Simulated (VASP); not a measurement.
# Ga (Cmce) in VASP: single point with PBEsol

Aim: the single point of Ga with PBEsol.

Everything below comes from runs of VASP 6.6.1. Logs are shortened: lines on timing, memory, paths and dates and some standing lists are left out, and cuts for length are marked.

**1. The cell of the first run**

The structure is orthorhombic, space group Cmce (No. 64). Conventional cell: a = 4.512 Å, b = 7.588 Å, c = 4.461 Å, α = 90.00°, β = 90.00°, γ = 90.00°. Ga (site symmetry m) has 7 Ga at 2.48 to 2.78 Å within 3.3 Å.

**2. Single point, PBEsol**

INCAR reads:

```
SYSTEM = Ga
ALGO     = Normal         ! electronic algorithm
EDIFF    = 1E-6           ! SCF threshold, eV
ENCUT    = 520            ! plane-wave cutoff, eV
GGA      = PS             ! functional
ISIF     = 2              ! what is computed and relaxed
ISMEAR   = -1             ! smearing method
LASPH    = .True.         ! aspherical terms in the spheres
LCHARG   = .False.        ! write CHGCAR
LREAL    = .False.        ! projectors in reciprocal space
LWAVE    = .False.        ! write WAVECAR
NBANDS   = 34             ! bands
NELM     = 60             ! most SCF steps
PREC     = Accurate       ! precision mode
SIGMA    = 0.05           ! smearing width, eV
```

KPOINTS reads:

```
k-points
0
Gamma
  9 9 7
  0 0 0
```

POSCAR reads:

```
Ga
1.0
    2.2562268114     -3.7939010332      0.0000000000
    2.2562268114      3.7939010332      0.0000000000
    0.0000000000      0.0000000000      4.4610304101
Ga
4
Direct
    0.8443498468      0.1556501532      0.0845942113
    0.6556501532      0.3443498468      0.5845942113
    0.1556501532      0.8443498468      0.9154057887
    0.3443498468      0.6556501532      0.4154057887
```

Potentials or basis: VASP PAW PBE potentials, release 64 (Ga_d).

Run with:

```console
> cat potpaw_PBE.64/Ga_d/POTCAR > POTCAR
> mpirun -np 1 vasp_std > vasp.out
```

OUTCAR:

```text
SYSTEM = Ga
   EDIFF = 1E-6
   ENCUT = 520
   GGA = PS
   ISIF = 2
   ISMEAR = -1
   LASPH = .True.
   LREAL = .False.
   NELM = 60
   PREC = Accurate

 ion  position               nearest neighbor table
   1  0.844  0.156  0.085-   3 2.48   2 2.65   2 2.65   4 2.70   4 2.70   3 2.78   3 2.78
   2  0.656  0.344  0.585-   4 2.48   1 2.65   1 2.65   3 2.70   3 2.70   4 2.78   4 2.78
   3  0.156  0.844  0.915-   1 2.48   4 2.65   4 2.65   2 2.70   2 2.70   1 2.78   1 2.78
   4  0.344  0.656  0.415-   2 2.48   3 2.65   3 2.65   1 2.70   1 2.70   2 2.78   2 2.78

  LATTYP: Found a base centered orthorhombic cell.
 ALAT       =     4.5124536228
 B/A-ratio  =     1.6815246650
 C/A-ratio  =     0.9886041571

  Lattice vectors:

 A1 = (   2.2562268114,  -3.7939010332,   0.0000000000)
 A2 = (   2.2562268114,   3.7939010332,   0.0000000000)
 A3 = (   0.0000000000,   0.0000000000,   4.4610304101)

Analysis of symmetry for initial positions (statically):
=====================================================================
 Subroutine PRICEL returns:
 Original cell was already a primitive cell.

 Routine SETGRP: Setting up the symmetry group for a
 base centered orthorhombic supercell.

 Subroutine GETGRP returns: Found  8 space group operations
 (whereof  4 operations were pure point group operations)
 out of a pool of  8 trial point group operations.

The static configuration has the point symmetry C_2h.
 The point group associated with its full space group is D_2h.

Analysis of symmetry for dynamics (positions and initial velocities):
=====================================================================
 Subroutine PRICEL returns:
 Original cell was already a primitive cell.

 Routine SETGRP: Setting up the symmetry group for a
 base centered orthorhombic supercell.

 Subroutine GETGRP returns: Found  8 space group operations
 (whereof  4 operations were pure point group operations)
 out of a pool of  8 trial point group operations.

The dynamic configuration has the point symmetry C_2h.
 The point group associated with its full space group is D_2h.

 Subroutine INISYM returns: Found  8 space group operations
 (whereof  4 operations are pure point group operations),
 and found     1 'primitive' translations

----------------------------------------------------------------------------------------

                                     Primitive cell

  volume of cell :      76.3720

  direct lattice vectors                    reciprocal lattice vectors
     2.256226811 -3.793901033  0.000000000     0.221608926 -0.131790470  0.000000000
     2.256226811  3.793901033  0.000000000     0.221608926  0.131790470  0.000000000
     0.000000000  0.000000000  4.461030410     0.000000000  0.000000000  0.224163457

  length of vectors
     4.414096111  4.414096111  4.461030410     0.257835692  0.257835692  0.224163457

  position of ions in fractional coordinates (direct lattice)
     0.844349847  0.155650153  0.084594211
     0.655650153  0.344349847  0.584594211
     0.155650153  0.844349847  0.915405789
     0.344349847  0.655650153  0.415405789

  ion indices of the primitive-cell ions
   primitive index   ion index
                 1           1
                 2           2
                 3           3
                 4           4

----------------------------------------------------------------------------------------

 KPOINTS: k-points

Automatic generation of k-mesh.
 Grid dimensions read from file:
 generate k-points for:    9    9    7

 Generating k-lattice:

  Cartesian coordinates                     Fractional coordinates (reciprocal lattice)
     0.024623214 -0.014643386  0.000000000     0.111111111 -0.000000000  0.000000000
     0.024623214  0.014643386  0.000000000    -0.000000000  0.111111111  0.000000000
     0.000000000  0.000000000  0.032023351     0.000000000  0.000000000  0.142857143

  Length of vectors
     0.028648410  0.028648410  0.032023351

  Shift w.r.t. Gamma in fractional coordinates (k-lattice)
     0.000000000  0.000000000  0.000000000

 Subroutine IBZKPT returns following result:
 ===========================================

 Found    100 irreducible k-points:

 Following reciprocal coordinates:
            Coordinates               Weight
  0.000000  0.000000  0.000000      1.000000
  0.111111  0.000000  0.000000      4.000000
  0.222222  0.000000  0.000000      4.000000
  0.333333 -0.000000  0.000000      4.000000
  0.444444  0.000000  0.000000      4.000000
  0.111111  0.111111  0.000000      2.000000
[... 16 lines left out ...]
 -0.333333  0.333333  0.000000      2.000000
  0.444444  0.444444  0.000000      2.000000
 [... further k-points ...]
   k-points           NKPTS =    100   k-points in BZ     NKDIM =    100   number of bands    NBANDS=     34
   number of dos      NEDOS =    301   number of ions     NIONS =      4
   total plane-waves  NPLWV =  46656
   dimension x,y,z NGX =    36 NGY =   36 NGZ =   36
   dimension x,y,z NGXF=    72 NGYF=   72 NGZF=   72
   ions per type =               4
   NGX,Y,Z   is equivalent  to a cutoff of  13.56, 13.56, 13.42 a.u.
   NGXF,Y,Z  is equivalent  to a cutoff of  27.12, 27.12, 26.83 a.u.
 SYSTEM =  Ga
   PREC   = accura    normal or accurate (medium, high low for compatibility)
   ISTART =      0    job   : 0-new  1-cont  2-samecut
   ICHARG =      2    charge: 1-file 2-atom 10-const
   ISPIN  =      1    spin polarized calculation?
   LNONCOLLINEAR =      F non collinear calculations
   LSORBIT =      F    spin-orbit coupling
   LASPH  =      T    aspherical Exc in radial PAW
   ENCUT  =  520.0 eV  38.22 Ry    6.18 a.u.   8.21  8.21  8.29*2*pi/ulx,y,z
   NELM   =     60;   NELMIN=  2; NELMDL= -5     # of ELM steps
   EDIFF  = 0.1E-05   stopping-criterion for ELM
   LREAL  =      F    real-space projection
   EDIFFG = 0.1E-04   stopping-criterion for IOM
   NSW    =      0    number of steps for IOM
   IBRION =     -1    ionic relax: 0-MD 1-quasi-New 2-CG
   NFREE  =      0    steps in history (QN), initial steepest desc. (CG)
   ISIF   =      2    stress and relaxation
   ISYM   =      2    0-nonsym 1-usesym 2-fastsym
   POTIM  = 0.5000    time-step for ionic-motion
   TEBEG  =    0.0;   TEEND  =   0.0 temperature during run
   PSTRESS=    0.0 pullay stress
   NELECT =      52.0000    total number of electrons
   NUPDOWN=      -1.0000    fix difference up-down
   EMIN   =  10.00;   EMAX   =-10.00  energy-range for DOS
   EFERMI =   0.00;   METHOD = LEGACY
   ISMEAR =    -1;   SIGMA  =   0.05  broadening in eV -4-tet -1-fermi 0-gaus
   EFERMI_NEDOS =   21; number of points for ismear=-14 and -15
   IALGO  =     38    algorithm
   IMIX   =      4    mixing-type and parameters
     AMIX     =   0.40;   BMIX     =  1.00
     AMIX_MAG =   1.60;   BMIX_MAG =  1.00
  volume/ion in A,a.u.               =      19.09       128.85
  Fermi-wavevector in a.u.,A,eV,Ry     =   1.440228  2.721637 28.221982  2.074257
  Thomas-Fermi vector in A             =   2.558996
   LORBIT       =      0    0 simple, 1 ext, 2 COOP (PROOUT), +10 PAW based schemes
   GGA     = PS    functional components
   LHFCALC =     F    Hartree Fock is set to
   AEXX    =    0.0000 exact exchange contribution
   IVDW    =     0    specifies the selected vdW correction
   LEPSILON=     F    determine dielectric tensor
   LRPA    =     F    only Hartree local field effects (RPA)
 non-spin polarized calculation
  energy-cutoff  :      520.00
  volume of cell :       76.37
 maximum number of plane-waves:      2076
 NGX is ok and might be reduce to    36

 number of electron      52.0000001 magnetization

 Free energy of the ion-electron system (eV)
  ---------------------------------------------------
  ext. energy  EPLUGINS =         0.00000000
  ---------------------------------------------------
  free energy    TOTEN  =       -13.41009920 eV

  energy without entropy =      -13.40359298  energy(sigma->0) =      -13.40684609

 E-fermi :   5.0722     XC(G=0): -10.9314

 val. band max:        5.0671413082   @ k =   0.0000   0.0000   0.4286
 cond. band min:       5.1149443010   @ k =  -0.3333   0.3333   0.1429
 fundamental gap:      0.0478029929
 Fermi energy:         5.0722046294

 k-point     1 :       0.0000    0.0000    0.0000
  band No.  band energies     occupation
      1     -10.0310      2.00000
      2     -10.0298      2.00000
      3     -10.0002      2.00000
      4      -9.9785      2.00000
      5      -9.9467      2.00000
      6      -9.9276      2.00000
[... 26 lines left out ...]
     33      12.0680      0.00000
     34      12.6281      0.00000

 k-point     2 :       0.1111    0.0000    0.0000
  band No.  band energies     occupation
      1     -10.0342      2.00000
      2     -10.0241      2.00000
      3     -10.0030      2.00000
      4      -9.9838      2.00000
      5      -9.9376      2.00000
      6      -9.9248      2.00000
[... 26 lines left out ...]
     33      12.0458      0.00000
     34      12.8357      0.00000

 k-point     3 :       0.2222    0.0000    0.0000
  band No.  band energies     occupation
      1     -10.0362      2.00000
      2     -10.0123      2.00000
      3     -10.0091      2.00000
      4      -9.9942      2.00000
      5      -9.9331      2.00000
      6      -9.9022      2.00000
[... 26 lines left out ...]
     33      11.3862      0.00000
     34      12.3329      0.00000
[... 704 lines left out ...]
 k-point    23 :      -0.3333    0.3333    0.0000
  band No.  band energies     occupation
      1     -10.0710      2.00000
      2     -10.0461      2.00000
      3      -9.9811      2.00000
      4      -9.9795      2.00000
      5      -9.9567      2.00000
      6      -9.9537      2.00000
[... 26 lines left out ...]
     33      10.7256      0.00000
     34      12.7382      0.00000

 k-point    24 :       0.4444    0.4444    0.0000
  band No.  band energies     occupation
      1     -10.0938      2.00000
      2     -10.0356      2.00000
      3     -10.0175      2.00000
      4      -9.9749      2.00000
      5      -9.9658      2.00000
      6      -9.9151      2.00000
[... 26 lines left out ...]
     33      11.8949      0.00000
     34      12.9194      0.00000

 [... further k-points ...]

------------------------ aborting loop because EDIFF is reached ----------------------------------------

  FORCE on cell =-STRESS in cart. coord.  units (eV):
  Direction    XX          YY          ZZ          XY          YZ          ZX
  --------------------------------------------------------------------------------------
  -------------------------------------------------------------------------------------
  Total        0.0302097      0.0512267      0.0225664      0.0000000      0.0000000      0.0000000
  in kB        0.6337579      1.0746648      0.4734120      0.0000000      0.0000000      0.0000000
  external PRESSURE =       0.7272782 kB  Pullay stress =       0.0000000 kB

 VOLUME and BASIS-vectors are now :
 -----------------------------------------------------------------------------
  energy-cutoff  :      520.00
  volume of cell :       76.37
      direct lattice vectors                 reciprocal lattice vectors
     2.256226811 -3.793901033  0.000000000     0.221608926 -0.131790470  0.000000000
     2.256226811  3.793901033  0.000000000     0.221608926  0.131790470  0.000000000
     0.000000000  0.000000000  4.461030410     0.000000000  0.000000000  0.224163457

 POSITION                                       TOTAL-FORCE (eV/Angst)
 -----------------------------------------------------------------------------------
      2.25623     -2.61286      0.37738         0.000000     -0.003183     -0.001557
      2.25623     -1.18104      2.60789         0.000000      0.003183     -0.001557
      2.25623      2.61286      4.08365         0.000000      0.003183      0.001557
      2.25623      1.18104      1.85314         0.000000     -0.003183      0.001557
 -----------------------------------------------------------------------------------
    total drift:                                0.000000      0.000000      0.000000

  FREE ENERGIE OF THE ION-ELECTRON SYSTEM (eV)
  ---------------------------------------------------
  free  energy   TOTEN  =       -13.4100991992 eV

  energy  without entropy=      -13.4035929832  energy(sigma->0) =      -13.40684609
```

It took 3.1 min on 1 thread of Intel Xeon Platinum 8488C (Sapphire Rapids), shared host; peak memory 0.32 GiB.

Results:

```yaml
Free_energy: -13.4101 eV
Pressure: 0.1 GPa
Largest_force: 0.004 eV/Å
Band_gap_on_the_k_mesh: zero (bands 26 and 27 overlap by 0.93 eV)
```

Forces in eV/Å, atoms in the order of the input:
```
Ga   0.000 -0.003 -0.002
Ga   0.000  0.003 -0.002
Ga   0.000  0.003  0.002
Ga   0.000 -0.003  0.002
```

Caveat: the PAW data sets were made with another functional, which shifts forces and pressure a little.

The gap in the log of VASP goes by the Fermi energy; the results here count the filled bands.